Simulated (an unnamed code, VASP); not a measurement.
One calculation of C25O, two programs

File INCAR:

```
  PREC = Accurate
  ENCUT = 520
  EDIFF = 1E-7
  ISMEAR = 0
  SIGMA = 0.05
  LREAL = Auto
  LASPH = True
  NELM = 100
  ALGO = Normal
  ISIF = 2
  LWAVE = False
  LCHARG = False
  LDIPOL = True
  IDIPOL = 3
  DIPOL = 0.5 0.5 0.303
  GGA = PE
  NBANDS = 72
```

The input KPOINTS:

```
Automatic mesh
0
Gamma
  6 6 1
```

File POSCAR:

```
C25O
1.0
    5.0509324483      0.0000000000      0.0000000000
   -2.5254662241      4.3742358130      0.0000000000
    0.0000000000      0.0000000000     24.3675695640
C O
25 1
Direct
    0.1666666667      0.3333333333      0.1641526041
    0.1666666667      0.8333333333      0.1641526041
    0.6666666667      0.3333333333      0.1641526041
    0.6666666667      0.8333333333      0.1641526041
    0.0000000000      0.0000000000      0.1853081253
    0.0000000000      0.5000000000      0.1853081253
    0.5000000000      0.0000000000      0.1853081253
    0.5000000000      0.5000000000      0.1853081253
    0.0000000000      0.0000000000      0.2487746889
    0.0000000000      0.5000000000      0.2487746889
    0.5000000000      0.0000000000      0.2487746889
    0.5000000000      0.5000000000      0.2487746889
    0.3333333333      0.1666666667      0.2625971826
    0.3333333333      0.6666666667      0.2625971826
    0.8333333333      0.1666666667      0.2625971826
    0.8333333333      0.6666666667      0.2625971826
    0.3333333333      0.1666666667      0.4254554106
    0.3333333333      0.6666666667      0.4254554106
    0.8333333333      0.1666666667      0.4254554106
    0.8333333333      0.6666666667      0.4254554106
    0.1666666667      0.3333333333      0.4254658856
    0.1666666667      0.8333333333      0.4254658856
    0.6666666667      0.3333333333      0.4254658856
    0.6666666667      0.8333333333      0.4254658856
    0.6666666667      0.8333333333      0.4898957827
    0.7329639612      0.7670360388      0.5311222770
```

Input for the unnamed code:

```yaml
crystal:
  lattice:
    - [5.0509324483, 0.0, 0.0]
    - [-2.5254662241, 4.374235813, 0.0]
    - [0.0, 0.0, 24.367569564]
  atoms:
    - { symbol: C, position: [0.1666666667, 0.3333333333, 0.1641526041] }
    - { symbol: C, position: [0.1666666667, 0.8333333333, 0.1641526041] }
    - { symbol: C, position: [0.6666666667, 0.3333333333, 0.1641526041] }
    - { symbol: C, position: [0.6666666667, 0.8333333333, 0.1641526041] }
    - { symbol: C, position: [0.0, 0.0, 0.1853081253] }
    - { symbol: C, position: [0.0, 0.5, 0.1853081253] }
    - { symbol: C, position: [0.5, 0.0, 0.1853081253] }
    - { symbol: C, position: [0.5, 0.5, 0.1853081253] }
    - { symbol: C, position: [0.0, 0.0, 0.2487746889] }
    - { symbol: C, position: [0.0, 0.5, 0.2487746889] }
    - { symbol: C, position: [0.5, 0.0, 0.2487746889] }
    - { symbol: C, position: [0.5, 0.5, 0.2487746889] }
    - { symbol: C, position: [0.3333333333, 0.1666666667, 0.2625971826] }
    - { symbol: C, position: [0.3333333333, 0.6666666667, 0.2625971826] }
    - { symbol: C, position: [0.8333333333, 0.1666666667, 0.2625971826] }
    - { symbol: C, position: [0.8333333333, 0.6666666667, 0.2625971826] }
    - { symbol: C, position: [0.3333333333, 0.1666666667, 0.4254554106] }
    - { symbol: C, position: [0.3333333333, 0.6666666667, 0.4254554106] }
    - { symbol: C, position: [0.8333333333, 0.1666666667, 0.4254554106] }
    - { symbol: C, position: [0.8333333333, 0.6666666667, 0.4254554106] }
    - { symbol: C, position: [0.1666666667, 0.3333333333, 0.4254658856] }
    - { symbol: C, position: [0.1666666667, 0.8333333333, 0.4254658856] }
    - { symbol: C, position: [0.6666666667, 0.3333333333, 0.4254658856] }
    - { symbol: C, position: [0.6666666667, 0.8333333333, 0.4254658856] }
    - { symbol: C, position: [0.6666666667, 0.8333333333, 0.4898957827] }
    - { symbol: O, position: [0.7329639612, 0.7670360388, 0.531122277] }
basis:
  ecutwfc: 420
kpoints:
  mp_grid: { grid: [6, 6, 1] }
hamiltonian:
  xc: pbe
  pseudopotentials: { kind: paw, paw: { folder: soft_1 } }
scf:
  occupations: { method: gaussian, width: 0.05 }
output:
  forces: true
  eigenvalues: true
  write_density: true
  write_potential: true
  elf: true
  volumetric_format: npy
efield:
  axis: 3
  dipole_correction: true
  ramp_width: 0.04
```

Alike in both runs: task single point; functional PBE; k mesh 6 × 6 × 1; occupations gaussian, width 0.05 eV; no spin polarisation.

|  | VASP | unnamed code |
| --- | --- | --- |
| version | VASP 6.6.1 | unnamed code |
| potentials or method | VASP PAW PBE potentials, release 64 (C, O) | scalar-relativistic, plane waves, PAW |
| plane-wave cutoff (eV) | 520 | 420 |
| valence electrons in the cell | 106 | 106 |

|  | VASP | unnamed code | unnamed code less VASP |
| --- | --- | --- | --- |
| gap on the k mesh at the Fermi level (eV) | none | none | - |
| rms of the force components (eV/Å) | 2.284 | 2.284 | +0.0004 |

Atom by atom the forces differ by 0.126 eV/Å (rms over components). A gap of «none» marks a metal or a gap that the smearing closes. The unnamed code's warnings: xc potential rough in thin density.

Noted on VASP's run: the standard files for N, O and F lose accuracy on very short bonds.

How long it took:

- unnamed code: 97 s of wall time on 2 threads of an Arm Neoverse N1, started by `dft run input.yaml --threads 2 --pin off --max-ram 6144MiB --backend cpu --events-out ev --progress --plain --runs-dir out`.

Each time is that of a single run on a host shared with other jobs, which can slow it. A time includes anything else that the run computed. The unnamed code was a development build.
